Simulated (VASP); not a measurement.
# Sn2GeO3 (P4/nmm) in VASP: single point with PBE

Aim: the single point of Sn2GeO3 with PBE.

All numbers are computed with VASP 6.6.1; they aren't measurements. Logs are shortened: lines on timing, memory, paths and dates and some standing lists are left out, and cuts for length are marked.

### 1 The cell of the first run

Symmetry: P4/nmm, No. 129, tetragonal system. Conventional cell: a = 3.792 Å, b = 3.792 Å, c = 14.724 Å, α = 90.00°, β = 90.00°, γ = 90.00°. Sn (site symmetry 4mm) has 4 O at 2.24 Å within 3.0 Å. Within 3.0 Å of Sn (site symmetry 4mm) lie 4 O at 2.24 Å. Ge (site symmetry 4mm) has 4 O at 2.13 Å within 2.8 Å. O (site symmetry 2mm) has 4 Sn at 2.24 Å and 4 O at 2.68 Å within 3.0 Å. Within 2.8 Å of O (site symmetry -4m2) lie 4 Ge at 2.13 Å and 4 O at 2.68 Å.

### 2 Single point, PBE

INCAR reads:

```
ALGO = Normal
EDIFF = 1E-6
ENCUT = 520
GGA = PE
ISIF = 2
ISMEAR = 0
LASPH = True
LCHARG = False
LREAL = False
LWAVE = False
NBANDS = 72
NELM = 60
PREC = Accurate
SIGMA = 0.02
```

KPOINTS reads:

```
k-points
0
Gamma
  8 8 2
```

POSCAR reads:

```
Sn2GeO3
1.0
    3.7920761000      0.0000000000      0.0000000000
    0.0000000000      3.7920761000      0.0000000000
    0.0000000000      0.0000000000     14.7242394000
Sn Ge O
4 2 6
Direct
    0.0000000000      0.5000000000      0.9055480000
    0.0000000000      0.5000000000      0.2556770000
    0.5000000000      0.0000000000      0.0944520000
    0.5000000000      0.0000000000      0.7443230000
    0.0000000000      0.5000000000      0.5660160000
    0.5000000000      0.0000000000      0.4339840000
    0.5000000000      0.5000000000      0.8250970000
    0.5000000000      0.5000000000      0.1749030000
    0.5000000000      0.5000000000      0.5000000000
    0.0000000000      0.0000000000      0.8250970000
    0.0000000000      0.0000000000      0.1749030000
    0.0000000000      0.0000000000      0.5000000000
```

Potentials or basis: VASP PAW PBE potentials, release 64 (Sn_d, Ge_d, O).

The run is started by

```
$ cat potpaw_PBE.64/Sn_d/POTCAR potpaw_PBE.64/Ge_d/POTCAR potpaw_PBE.64/O/POTCAR > POTCAR
$ mpirun -np 1 vasp_std > vasp.out
```

OUTCAR:

```text
EDIFF = 1E-6
   ENCUT = 520
   GGA = PE
   ISIF = 2
   ISMEAR = 0
   LASPH = True
   LREAL = False
   NELM = 60
   PREC = Accurate

 ion  position               nearest neighbor table
   1  0.000  0.500  0.906-   7 2.24  10 2.24  10 2.24   7 2.24   4 3.58   4 3.58   4 3.58   4 3.58

   2  0.000  0.500  0.256-   8 2.24  11 2.24  11 2.24   8 2.24   3 3.58   3 3.58   3 3.58   3 3.58

   3  0.500  0.000  0.094-   8 2.24  11 2.24   8 2.24  11 2.24   2 3.58   2 3.58   2 3.58   2 3.58

   4  0.500  0.000  0.744-   7 2.24  10 2.24   7 2.24  10 2.24   1 3.58   1 3.58   1 3.58   1 3.58

   5  0.000  0.500  0.566-   9 2.13  12 2.13  12 2.13   9 2.13
   6  0.500  0.000  0.434-   9 2.13  12 2.13   9 2.13  12 2.13
   7  0.500  0.500  0.825-   1 2.24   1 2.24   4 2.24   4 2.24
   8  0.500  0.500  0.175-   3 2.24   3 2.24   2 2.24   2 2.24
   9  0.500  0.500  0.500-   5 2.13   6 2.13   6 2.13   5 2.13
  10  0.000  0.000  0.825-   1 2.24   1 2.24   4 2.24   4 2.24
  11  0.000  0.000  0.175-   3 2.24   3 2.24   2 2.24   2 2.24
  12  0.000  0.000  0.500-   5 2.13   6 2.13   5 2.13   6 2.13

  LATTYP: Found a simple tetragonal cell.
 ALAT       =     3.7920761000
 C/A-ratio  =     3.8828966012

  Lattice vectors:

 A1 = (   3.7920761000,   0.0000000000,   0.0000000000)
 A2 = (   0.0000000000,   3.7920761000,   0.0000000000)
 A3 = (   0.0000000000,   0.0000000000,  14.7242394000)

Analysis of symmetry for initial positions (statically):
=====================================================================
 Subroutine PRICEL returns:
 Original cell was already a primitive cell.

 Routine SETGRP: Setting up the symmetry group for a
 simple tetragonal supercell.

 Subroutine GETGRP returns: Found 16 space group operations
 (whereof  8 operations were pure point group operations)
 out of a pool of 16 trial point group operations.

The static configuration has the point symmetry D_2d.
 The point group associated with its full space group is D_4h.

Analysis of symmetry for dynamics (positions and initial velocities):
=====================================================================
 Subroutine PRICEL returns:
 Original cell was already a primitive cell.
[... 127 lines left out ...]
   ENCUT  =  520.0 eV  38.22 Ry    6.18 a.u.   7.05  7.05 27.38*2*pi/ulx,y,z
   NELM   =     60;   NELMIN=  2; NELMDL= -5     # of ELM steps
   EDIFF  = 0.1E-05   stopping-criterion for ELM
   LREAL  =      F    real-space projection
[... 7 lines left out ...]
   TEBEG  =    0.0;   TEEND  =   0.0 temperature during run
   PSTRESS=    0.0 pullay stress
   NELECT =     120.0000    total number of electrons
   NUPDOWN=      -1.0000    fix difference up-down
   EMIN   =  10.00;   EMAX   =-10.00  energy-range for DOS
   EFERMI =   0.00;   METHOD = LEGACY
   ISMEAR =     0;   SIGMA  =   0.02  broadening in eV -4-tet -1-fermi 0-gaus
   EFERMI_NEDOS =   21; number of points for ismear=-14 and -15
   IALGO  =     38    algorithm
   IMIX   =      4    mixing-type and parameters
     AMIX     =   0.40;   BMIX     =  1.00
     AMIX_MAG =   1.60;   BMIX_MAG =  1.00
  volume/ion in A,a.u.               =      17.64       119.07
  Fermi-wavevector in a.u.,A,eV,Ry     =   1.354793  2.560187 24.973003  1.835464
  Thomas-Fermi vector in A             =   2.481935
   LORBIT       =      0    0 simple, 1 ext, 2 COOP (PROOUT), +10 PAW based schemes
   GGA     = PE    functional components
   LHFCALC =     F    Hartree Fock is set to
   AEXX    =    0.0000 exact exchange contribution
   IVDW    =     0    specifies the selected vdW correction
   LEPSILON=     F    determine dielectric tensor
   LRPA    =     F    only Hartree local field effects (RPA)
 non-spin polarized calculation
 Gauss-broadening in eV      SIGMA  =   0.02
  energy-cutoff  :      520.00
  volume of cell :      211.73
 maximum number of plane-waves:      5744
   NGX = 15   NGY = 15   NGZ = 55

 number of electron     119.9999958 magnetization

 Free energy of the ion-electron system (eV)
  ---------------------------------------------------
  ext. energy  EPLUGINS =         0.00000000
  ---------------------------------------------------
  free energy    TOTEN  =       -68.54429291 eV

  energy without entropy =      -68.54429291  energy(sigma->0) =      -68.54429291

 E-fermi :   5.6595     XC(G=0):  -9.9723

 val. band max:        5.5180598886   @ k =   0.1250   0.0000   0.5000
 cond. band min:       6.3700170284   @ k =   0.5000   0.5000   0.0000
 fundamental gap:      0.8519571399
 Fermi energy:         5.6595307603

 k-point     1 :       0.0000    0.0000    0.0000
  band No.  band energies     occupation
      1     -19.1967      2.00000
      2     -19.0994      2.00000
      3     -19.0950      2.00000
      4     -19.0859      2.00000
      5     -19.0859      2.00000
      6     -19.0746      2.00000
[... 1789 lines left out ...]
     71      11.1728      0.00000
     72      11.1728      0.00000

 [... further k-points ...]

------------------------ aborting loop because EDIFF is reached ----------------------------------------

  FORCE on cell =-STRESS in cart. coord.  units (eV):
  Direction    XX          YY          ZZ          XY          YZ          ZX
  --------------------------------------------------------------------------------------
  -------------------------------------------------------------------------------------
  Total        0.1982226      0.1982226      0.1858687      0.0000000      0.0000000     -0.0000000
  in kB        1.4999503      1.4999503      1.4064684      0.0000000      0.0000000     -0.0000000
  external PRESSURE =       1.4687897 kB  Pullay stress =       0.0000000 kB

 VOLUME and BASIS-vectors are now :
 -----------------------------------------------------------------------------
  energy-cutoff  :      520.00
  volume of cell :      211.73
      direct lattice vectors                 reciprocal lattice vectors
     3.792076100  0.000000000  0.000000000     0.263707788  0.000000000  0.000000000
     0.000000000  3.792076100  0.000000000     0.000000000  0.263707788  0.000000000
     0.000000000  0.000000000 14.724239400     0.000000000  0.000000000  0.067915223

 POSITION                                       TOTAL-FORCE (eV/Angst)
 -----------------------------------------------------------------------------------
      0.00000      1.89604     13.33351         0.000000      0.000000      0.076486
      0.00000      1.89604      3.76465         0.000000      0.000000      0.080295
      1.89604      0.00000      1.39073        -0.000000      0.000000     -0.076486
      1.89604      0.00000     10.95959        -0.000000      0.000000     -0.080295
      0.00000      1.89604      8.33416         0.000000      0.000000      0.061284
      1.89604      0.00000      6.39008        -0.000000      0.000000     -0.061284
      1.89604      1.89604     12.14893         0.000000      0.000000      0.001810
      1.89604      1.89604      2.57531        -0.000000     -0.000000     -0.001810
      1.89604      1.89604      7.36212        -0.000000     -0.000000      0.000000
      0.00000      0.00000     12.14893         0.000000      0.000000      0.001810
      0.00000      0.00000      2.57531         0.000000      0.000000     -0.001810
      0.00000      0.00000      7.36212         0.000000      0.000000      0.000000
 -----------------------------------------------------------------------------------
    total drift:                                0.000000      0.000000      0.000000

  FREE ENERGIE OF THE ION-ELECTRON SYSTEM (eV)
  ---------------------------------------------------
  free  energy   TOTEN  =       -68.5442929063 eV

  energy  without entropy=      -68.5442929063  energy(sigma->0) =      -68.54429291
```

stdout:

```text
POSCAR found type information on POSCAR SnGeO
 POSCAR found :  3 types and      12 ions
 scaLAPACK will be used
 LDA part: xc-table for (Slater+PW92), standard interpolation
 POSCAR, INCAR and KPOINTS ok, starting setup
 FFT: planning ... GRIDC
 FFT: planning ... GRID_SOFT
 FFT: planning ... GRID
 WAVECAR not read
 entering main loop
```

Wall time 11 min (1 thread of Intel Xeon 8259CL, shared host); peak memory 0.5 GiB.

Results:

- Free energy: -68.5443 eV
- Pressure: 0.1 GPa
- Largest force: 0.080 eV/Å
- Band gap on the k mesh: 0.85 eV (least direct gap 1.49 eV)

Forces in eV/Å, atoms in the order of the input:
```
Sn   0.000  0.000  0.076
Sn   0.000  0.000  0.080
Sn   0.000  0.000 -0.076
Sn   0.000  0.000 -0.080
Ge   0.000  0.000  0.061
Ge   0.000  0.000 -0.061
O    0.000  0.000  0.002
O    0.000  0.000 -0.002
O    0.000  0.000  0.000
O    0.000  0.000  0.002
O    0.000  0.000 -0.002
O    0.000  0.000  0.000
```

Caveat: spin-orbit coupling is left out, which moves the levels of the heavy elements. A k mesh can miss the band edges.
